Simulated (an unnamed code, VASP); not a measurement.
HfN: VASP beside the unnamed code

```xyz
2
Lattice="0.0000 2.1544 2.1544 2.1544 0.0000 2.1544 2.1544 2.1544 0.0000" Properties=species:S:1:pos:R:3 pbc="T T T"
Hf    0.0000    0.0000    0.0000
N     2.1544    2.1544    2.1544
```

Alike in both runs: task relaxation of cell and atoms; functional r2SCAN; k mesh 17 × 17 × 17; occupations fermi-dirac, width 0.1 eV; no spin polarisation.

```csv
,VASP,unnamed code
version,VASP 6.6.1,unnamed code
potentials or method,"VASP PAW PBE potentials, release 64 (Hf_pv, N)","PAW with the unnamed code's default frozen-core files, scalar-relativistic"
plane-wave cutoff (eV),600,500
valence electrons in the cell,15,31
```

|  | VASP | unnamed code | unnamed code less VASP |
| --- | --- | --- | --- |
| relaxed volume (Å³/atom) | 11.48 | 11.59 | +0.104 |
| relaxed length of the cell vector where the two differ most in proportion (Å) | 3.190 | 3.200 | +0.0096 |

VASP's potentials were made for PBE, not for r2SCAN. VASP's potentials hold 15 valence electrons a cell and the unnamed code's 31, so a difference there can come from the potentials and not from the codes.

Neither program's run includes spin-orbit coupling.

How long it took:

- unnamed code: 20 s of wall time on 2 threads of an Intel Xeon Platinum 8259CL (Skylake/Cascade Lake), started by `dft run input.yaml --threads 2 --pin off --max-ram 4096MiB --backend cpu --events-out ev --progress --plain --runs-dir out`.

Each run was timed once on a shared host, so it is rough. The unnamed code's time covers its whole relaxation, of 5 steps. The unnamed code was a development build.
